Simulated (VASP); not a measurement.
AlSi20H10Cl3: single point with PBE

AlSi20H10Cl3, a slab with vacuum:

```xyz
34
Lattice="7.6792 0.0000 0.0000 0.0000 7.6792 0.0000 0.0000 0.0000 20.2544" Properties=species:S:1:pos:R:3 pbc="T T T"
H     3.1438    0.0000    1.0000
H     0.6958    0.0000    1.0000
H     6.9834    0.0000    1.0000
H     4.5354    0.0000    1.0000
H     3.1438    3.8396    1.0000
H     0.6958    3.8396    1.0000
H     6.9834    3.8396    1.0000
H     4.5354    3.8396    1.0000
H     1.9102    3.3845    8.3813
H     5.8007    3.5105    8.3010
Si    1.9198    0.0000    1.8655
Si    5.7594    0.0000    1.8655
Si    1.9198    3.8396    1.8655
Si    5.7594    3.8396    1.8655
Si    1.9202    1.9212    3.1543
Si    5.7598    1.9034    3.1610
Si    1.9203    5.7345    3.1790
Si    5.7604    5.7383    3.1711
Si    0.0232    2.0367    4.4482
Si    3.8183    2.0373    4.4510
Si    0.0009    5.7424    4.5572
Si    3.8408    5.7437    4.5584
Si   -0.1003    0.0142    5.8333
Si    3.9428    0.0143    5.8346
Si   -0.0223    3.7728    5.8862
Si    3.8698    3.7747    5.8980
Si    1.9216    0.6840    6.7403
Si    5.7609    0.5536    7.3029
Si    1.9213    3.0962    6.8254
Si    5.7689    2.9813    6.9140
Al    6.2503    3.6752   11.1874
Cl    5.6849    1.7022   11.4948
Cl    8.2648    4.1005   11.4775
Cl    4.8600    5.1867   11.4946
```

- Program: VASP 6.6.1
- Task: single point
- Functional: PBE
- Potentials or basis: VASP PAW PBE potentials, release 64 (H, Si, Al, Cl)
- Cutoff: 400 eV
- k mesh: 1 × 1 × 1
- Occupations: fermi-dirac, width 0.02 eV
- Spin: no spin polarisation

The largest force is 2.168 eV/Å and the band gap on the k mesh is 0.61 eV.

Forces in eV/Å, atoms in the order of the input:
```
H   -0.935 -0.030  0.099
H    0.934 -0.027  0.106
H   -0.934 -0.019  0.089
H    0.932 -0.021  0.089
H   -0.986  0.084  0.054
H    0.985  0.083  0.056
H   -0.973  0.004  0.117
H    0.973  0.005  0.117
H    0.005 -0.172 -0.885
H    0.005  0.270  0.704
Si   0.015 -0.172 -0.295
Si   0.000 -0.239 -0.413
Si   0.004 -0.215 -0.630
Si  -0.001 -0.236 -0.439
Si   0.013  0.231 -0.013
Si  -0.002  0.183  0.175
Si   0.007  0.315  0.616
Si  -0.005  0.276  0.528
Si  -0.063 -1.407 -0.438
Si   0.062 -1.363 -0.398
Si  -0.013 -0.384  0.192
Si   0.016 -0.410  0.208
Si   0.076  0.759  0.301
Si  -0.072  0.768  0.299
Si  -0.067  1.221 -0.631
Si   0.097  1.201 -0.622
Si  -0.004 -0.065 -1.024
Si   0.006 -0.115 -0.627
Si   0.001 -0.060  2.167
Si  -0.025 -0.446  0.677
Al   0.013 -0.027  0.545
Cl  -0.031 -0.136 -0.224
Cl   0.110  0.018 -0.261
Cl  -0.143  0.127 -0.237
```

Levels at points of the mesh, in eV from the valence-band top:
```csv
k point,band 54,band 55,band 56,band 57,band 58,band 59,band 60,band 61
"(0.00, 0.00, 0.00)",-0.56,-0.51,-0.12,0.00,0.61,1.37,1.71,1.78
```

Run time: 2.9 min on 1 thread of Intel(R) Xeon(R) Processor (Emerald Rapids), with other jobs on the host, peak memory 0.71 GiB.

Caveat: the k points lie up to 0.82 Å⁻¹ apart, too coarse for converged energies, forces and pressures; there is no dipole correction, which matters where the two faces differ.
